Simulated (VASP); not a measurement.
Input of a VASP 6.6.1 run:

The input INCAR:

```
PREC     = Accurate       # precision mode
ENCUT    = 600            # plane-wave cutoff, eV
EDIFF    = 1E-6           # SCF threshold, eV
ISMEAR   = 0              # smearing method
SIGMA    = 0.15           # smearing width, eV
LREAL    = False          # projectors in reciprocal space
LASPH    = True           # aspherical terms in the spheres
NELM     = 120            # most SCF steps
ALGO     = Normal         # electronic algorithm
ISIF     = 2              # what is computed and relaxed
LWAVE    = False          # write WAVECAR
LCHARG   = False          # write CHGCAR
GGA      = PE             # functional
NBANDS   = 28             # bands
GGA_COMPAT= False
```

KPOINTS

```
regular mesh
0
Gamma
  4 4 2
```

POSCAR

```
MgSn2N2
1.0
    3.2510330024      0.0000000000      0.0000000000
   -1.6255165012      2.8154771686      0.0000000000
    0.0000000000      0.0000000000      9.1349419434
Mg Sn N
1 2 2
Direct
    0.0000000000      0.0000000000      0.0000000000
    0.6666666667      0.3333333333      0.2867842343
    0.3333333333      0.6666666667      0.7132157657
    0.3333333333      0.6666666667      0.1441456729
    0.6666666667      0.3333333333      0.8558543271
```

Potentials or basis: VASP PAW PBE potentials, release 64 (Mg, Sn_d, N).

Run with:

```bash
$ cat potpaw_PBE.64/Mg/POTCAR potpaw_PBE.64/Sn_d/POTCAR potpaw_PBE.64/N/POTCAR > POTCAR
$ mpirun -np 1 vasp_std > vasp.out
```

(1) Predict the pressure.

(2) Predict the band gap on the k mesh.

(3) Estimate the largest force.

## Answers

(1) 0.0 GPa.

(2) 0.90 eV (least direct gap 1.50 eV).

(3) 0.041 eV/Å.

Caveat: the k points lie up to 0.56 Å⁻¹ apart; spin-orbit coupling is left out, which moves the levels of the heavy elements.

Cost: the PBE single point behind this (5 atoms in its input) took 38 s of wall time on one MPI rank of Intel Xeon 8481C. The host was shared with other jobs.
